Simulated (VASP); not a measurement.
# Ga16AsN15 (a cell with a defect) in VASP: notebook, part 4 of 4

VASP 6.6.1.

### Step 7. Single point, PBE, collinear spin

INCAR

```
SYSTEM = Ga16AsN15
  PREC = Accurate
  ENCUT = 520
  EDIFF = 1E-6
  ISMEAR = -1
  SIGMA = 0.01
  LREAL = Auto
  LASPH = .TRUE.
  NELM = 200
  ALGO = Normal
  ISIF = 2
  LWAVE = .FALSE.
  LCHARG = .TRUE.
  ISPIN = 2
  MAGMOM = 0 0.01 0 0 0 0.02 0 0 0 0 0 0 0 0.01 0 0 0.19 0.01 0 0.01 0.02 0 0.02 0.02 0 0 0 0.2 0.01 0 0.01 0.21
  LORBIT = 11
  NUPDOWN = 1.0
  GGA = PE
  LELF = .TRUE.
  LVHAR = .TRUE.
  NBANDS = 170
  NELECT = 287.0
  GGA_COMPAT = .FALSE.
```

KPOINTS

```
regular mesh
0
G
  1 1 1
  0 0 0
```

POSCAR

```
Ga16AsN15
1.0
    6.4372426918      0.0000000000      0.0000000000
   -3.2186213459      5.5748157015      0.0000000000
    0.0000000000      0.0000000000     10.4870679887
Ga N As
16 15 1
Direct
    0.3301751249      0.1637020166      0.2462988872
    0.1427980777      0.3008796638      0.5143687194
    0.3402320059      0.1673687750      0.7546976662
    0.1614980464      0.3273172384      0.9931136294
    0.3323788444      0.6649019637      0.2072644428
    0.1407949809      0.8565444297      0.5150598948
    0.3340591859      0.6626751337      0.7501736401
    0.1614769426      0.8363556526      0.9931143220
    0.8335808135      0.1637415534      0.2475956888
    0.6648231503      0.3319304118      0.5002248364
    0.8304789550      0.1667081631      0.7557794205
    0.6644699010      0.3329981284      1.0038225852
    0.8335578772      0.6668428186      0.2461405252
    0.6982753177      0.8557629534      0.5146247907
    0.8294778180      0.6567373596      0.7546253473
    0.6698725989      0.8358733692      0.9929519410
    0.3317634231      0.1675986925      0.4377672293
    0.1604931714      0.3217610890      0.1794113013
    0.3367513019      0.1689747992      0.9384232368
    0.1628505643      0.3238909483      0.6972437738
    0.1607875164      0.8364881367      0.1795553652
    0.3311051417      0.6663361040      0.9384409200
    0.1641682383      0.8328701083      0.6953395038
    0.8316893358      0.1664074779      0.4376275990
    0.6657498655      0.3316658243      0.1916571410
    0.8287938773      0.1685325218      0.9393143730
    0.6667080885      0.3303818711      0.6872980543
    0.8294432258      0.6652595564      0.4376878287
    0.6757163280      0.8366740522      0.1793522005
    0.8289306108      0.6611738405      0.9384922652
    0.6731923366      0.8344259365      0.6972667611
    0.3319082316      0.6671745390      0.4251911142
```

Potentials or basis: VASP PAW PBE potentials, release 64 (Ga_d, N, As).

Run with:

```sh
$ cat potpaw_PBE.64/Ga_d/POTCAR potpaw_PBE.64/N/POTCAR potpaw_PBE.64/As/POTCAR > POTCAR
$ mpirun -np 1 vasp_gam > vasp.out
```

OUTCAR:

```text
SYSTEM = Ga16AsN15
   PREC = Accurate
   ENCUT = 520
   EDIFF = 1E-6
   ISMEAR = -1
   LREAL = Auto
   LASPH = .TRUE.
   NELM = 200
   ISIF = 2
   ISPIN = 2
   LORBIT = 11
   NUPDOWN = 1.0
   GGA = PE
   NELECT = 287.0

 ion  position               nearest neighbor table
   1  0.330  0.164  0.246-  21 1.95  25 1.96  18 1.96  17 2.01
   2  0.143  0.301  0.514-  24 1.92  20 1.92  17 1.98  32 2.25   6 2.85  14 2.86
   3  0.340  0.167  0.755-  19 1.93  27 1.95  20 1.96  23 1.97
   4  0.161  0.327  0.993-  26 1.94  19 1.95  18 1.95  22 1.98
   5  0.332  0.665  0.207-  21 1.94  18 1.94  29 1.94  32 2.29
   6  0.141  0.857  0.515-  23 1.91  17 1.93  28 1.93  32 2.32  14 2.85   2 2.85
   7  0.334  0.663  0.750-  20 1.97  31 1.97  22 1.97  23 1.98
   8  0.161  0.836  0.993-  30 1.94  19 1.94  21 1.96  22 1.98
   9  0.834  0.164  0.248-  18 1.96  29 1.96  25 1.96  24 1.99
  10  0.665  0.332  0.500-  27 1.96  24 1.97  17 1.97  28 1.97
  11  0.830  0.167  0.756-  26 1.92  31 1.95  20 1.95  27 1.96
  12  0.664  0.333  0.004-  19 1.95  30 1.95  26 1.95  25 1.97
  13  0.834  0.667  0.246-  21 1.95  25 1.95  29 1.96  28 2.01
  14  0.698  0.856  0.515-  24 1.92  31 1.92  28 1.98  32 2.25   6 2.85   2 2.86
  15  0.829  0.657  0.755-  30 1.93  27 1.95  31 1.96  23 1.97
  16  0.670  0.836  0.993-  26 1.94  30 1.95  29 1.96  22 1.97
  17  0.332  0.168  0.438-   6 1.93  10 1.97   2 1.98   1 2.01
  18  0.160  0.322  0.179-   5 1.94   4 1.95   1 1.96   9 1.96
  19  0.337  0.169  0.938-   3 1.93   8 1.94   4 1.95  12 1.95
  20  0.163  0.324  0.697-   2 1.92  11 1.95   3 1.96   7 1.97
[... 10 lines left out ...]
  31  0.673  0.834  0.697-  14 1.92  11 1.95  15 1.96   7 1.97
  32  0.332  0.667  0.425-   2 2.25  14 2.25   5 2.29   6 2.32

  LATTYP: Found a hexagonal cell.
 ALAT       =     6.4372426918
 C/A-ratio  =     1.6291242215

  Lattice vectors:

 A1 = (   6.4372426918,   0.0000000000,   0.0000000000)
 A2 = (  -3.2186213459,   5.5748157015,   0.0000000000)
 A3 = (   0.0000000000,   0.0000000000,  10.4870679887)

Analysis of symmetry for initial positions (statically):
=====================================================================
 Subroutine PRICEL returns:
 Original cell was already a primitive cell.

[... 391 lines left out ...]
      1     -10.3909      1.00000
      2      -9.9154      1.00000
      3      -9.8723      1.00000
      4      -9.7616      1.00000
      5      -9.7389      1.00000
      6      -9.6390      1.00000
[... 147 lines left out ...]
    154      10.1328      0.00000
    155      10.2048      0.00000
 [bands above 155 left out]

------------------------ aborting loop because EDIFF is reached ----------------------------------------

  FORCE on cell =-STRESS in cart. coord.  units (eV):
  Direction    XX          YY          ZZ          XY          YZ          ZX
  --------------------------------------------------------------------------------------
  -------------------------------------------------------------------------------------
  Total       17.6713786     22.2296121      0.2404034      3.6435745      0.2090359     -0.2372453
  in kB       75.2309475     94.6363508      1.0234501     15.5114983      0.8899118     -1.0100054
  external PRESSURE =      56.9635828 kB  Pullay stress =       0.0000000 kB

 VOLUME and BASIS-vectors are now :
 -----------------------------------------------------------------------------
  energy-cutoff  :      520.00
  volume of cell :      376.34
      direct lattice vectors                 reciprocal lattice vectors
     6.437242692  0.000000000  0.000000000     0.155346015  0.089689064  0.000000000
    -3.218621346  5.574815702  0.000000000     0.000000000  0.179378127  0.000000000
     0.000000000  0.000000000 10.487067989     0.000000000  0.000000000  0.095355537

 POSITION                                       TOTAL-FORCE (eV/Angst)
 -----------------------------------------------------------------------------------
      1.59852      0.91261      2.58295        -0.091729      0.087449      0.081502
     -0.04919      1.67735      5.39422        -0.117925      0.078358      0.177637
      1.65146      0.93305      7.91457        -0.133147     -0.058203      0.273959
     -0.01391      1.82473     10.41485         0.047185     -0.118882      0.321636
     -0.00046      3.70671      2.17360         0.083086     -0.039184      0.236046
     -1.85056      4.77508      5.40147         0.269788     -0.135580      0.248549
[... 24 lines left out ...]
      1.64780      4.65177      7.31228        -0.015312     -0.073067     -0.126289
     -0.01081      3.71938      4.45901        -0.042264      0.014968     -0.541548
 -----------------------------------------------------------------------------------
    total drift:                               -0.004843      0.013698     -0.003139

  FREE ENERGIE OF THE ION-ELECTRON SYSTEM (eV)
  ---------------------------------------------------
  free  energy   TOTEN  =      -179.7300770661 eV

  energy  without entropy=     -179.7300138251  energy(sigma->0) =     -179.73004545

 total charge

# of ion       s       p       d       tot
------------------------------------------
    1        0.734   0.858  10.167  11.759
    2        0.797   0.986  10.163  11.946
    3        0.749   0.900  10.187  11.836
    4        0.741   0.897  10.188  11.827
    5        0.754   0.950  10.180  11.885
    6        0.803   0.957  10.157  11.917
[... 24 lines left out ...]
   31        1.184   2.583   0.000   3.767
   32        1.183   1.866   0.039   3.087
--------------------------------------------------
tot         30.967  55.000 162.846 248.813

 magnetization (x)

# of ion       s       p       d       tot
------------------------------------------
    1       -0.001  -0.002   0.001  -0.002
    2       -0.003   0.005   0.014   0.016
    3       -0.000   0.000   0.001   0.001
    4       -0.000  -0.000   0.000   0.000
    5       -0.002  -0.004   0.005  -0.002
    6       -0.004   0.038   0.031   0.065
[... 24 lines left out ...]
   31        0.000   0.005   0.000   0.006
   32        0.007   0.246   0.002   0.255
--------------------------------------------------
tot          0.002   0.684   0.081   0.766
```

OSZICAR:

```text
N       E                     dE             d eps       ncg     rms          rms(c)
DAV:   1     0.609456163894E+04    0.60946E+04   -0.11544E+05   736   0.362E+03
[... 12 lines left out ...]
DAV:  14    -0.179730042487E+03   -0.49519E-03   -0.37851E-03   824   0.306E-01    0.850E-02
DAV:  15    -0.179730038257E+03    0.42305E-05   -0.63186E-04   928   0.276E-01    0.493E-02
DAV:  16    -0.179730061284E+03   -0.23027E-04   -0.30979E-04  1048   0.113E-01    0.372E-02
DAV:  17    -0.179730071612E+03   -0.10328E-04   -0.13296E-04   920   0.688E-02    0.147E-02
DAV:  18    -0.179730075268E+03   -0.36560E-05   -0.48289E-05   784   0.690E-02    0.612E-03
DAV:  19    -0.179730076812E+03   -0.15439E-05   -0.16993E-05   960   0.286E-02    0.349E-03
DAV:  20    -0.179730077066E+03   -0.25410E-06   -0.29311E-06   552   0.178E-02
   1 F= -.17973008E+03 E0= -.17973005E+03  d E =-.632410E-04  mag=     1.0000
```

Run time: 14 min. Hardware: 1 thread of Intel Xeon 8259CL, shared host; peak memory 0.59 GiB.

Results:

```
Free energy                                           : -179.7301 eV
Largest force                                         : 0.543 eV/Å
Net moment                                            : 1.00 μB per cell
Site moments                                          : Ga -0.00, +0.02, +0.00, +0.07 (each value once); N +0.16, +0.01, +0.00, +0.02, -0.00, +0.17 (each value once); As +0.26 μB
Valence electrons inside the program's atomic spheres : Ga 11.76, 11.95, 11.84, 11.83, 11.88, 11.92, 11.75, 11.82, 11.85, 11.80 (each value once); N 3.74, 3.77, 3.78, 3.75, 3.76 (each value once); As 3.09
```

Forces on the atoms (eV/Å):
```
Ga  -0.092  0.087  0.082
Ga  -0.118  0.078  0.178
Ga  -0.133 -0.058  0.274
Ga   0.047 -0.119  0.322
Ga   0.083 -0.039  0.236
Ga   0.270 -0.136  0.249
Ga  -0.083  0.063  0.238
Ga  -0.006 -0.009  0.256
Ga   0.014 -0.012  0.179
Ga   0.135 -0.063  0.297
Ga  -0.004  0.011  0.262
Ga   0.067 -0.020  0.050
Ga  -0.126  0.059  0.080
Ga  -0.165  0.068  0.171
Ga   0.000  0.158  0.302
Ga   0.151  0.015  0.343
N   -0.089 -0.113 -0.164
N    0.069  0.079 -0.414
N    0.006 -0.018 -0.237
N    0.042  0.048 -0.134
N    0.046 -0.019 -0.346
N   -0.007 -0.007 -0.112
N   -0.086  0.041 -0.120
N    0.124 -0.058  0.039
N   -0.029 -0.007  0.197
N   -0.044  0.032 -0.269
N   -0.031  0.012 -0.454
N    0.067  0.104 -0.168
N   -0.055 -0.091 -0.414
N    0.006 -0.029 -0.255
N   -0.015 -0.073 -0.126
As  -0.042  0.015 -0.542
```

Caveat: the k points lie up to 1.13 Å⁻¹ apart, too coarse for converged energies, forces and pressures; the cell carries a net charge on a neutralising background, which shifts energy and pressure; the cell is charged against a uniform background, so pressure and absolute levels hang on convention; the total moment is fixed, so each spin has its own Fermi level and the state may be an excited one.

### Step 8. Summary

| level | potentials or basis | k mesh | smearing | gap on the mesh (eV) | pressure (GPa) | largest force (eV/Å) |
| --- | --- | --- | --- | --- | --- | --- |
| PBE | VASP PAW PBE potentials, release 64 (Ga_d, N, As) | 1 × 1 × 1 | fermi-dirac 0.01 eV | - | 10.8 | 0.43 |
| PBE | VASP PAW PBE potentials, release 64 (Ga_d, N, As) | 1 × 1 × 1, shifted | gaussian 0.01 eV | 3.54 | 7.8 | 0.09 |
| LDA | VASP PAW LDA potentials, release 64 (Ga_d, N, As) | 1 × 1 × 1, shifted | fermi-dirac 0.01 eV | 3.49 | -2.6 | 0.13 |

Alike in all rows: task single point; no spin polarisation; cell as given; cutoff (eV) 520.

Caveats: all runs use coarse meshes.

Absolute energies hang on the potentials; compare differences alone.
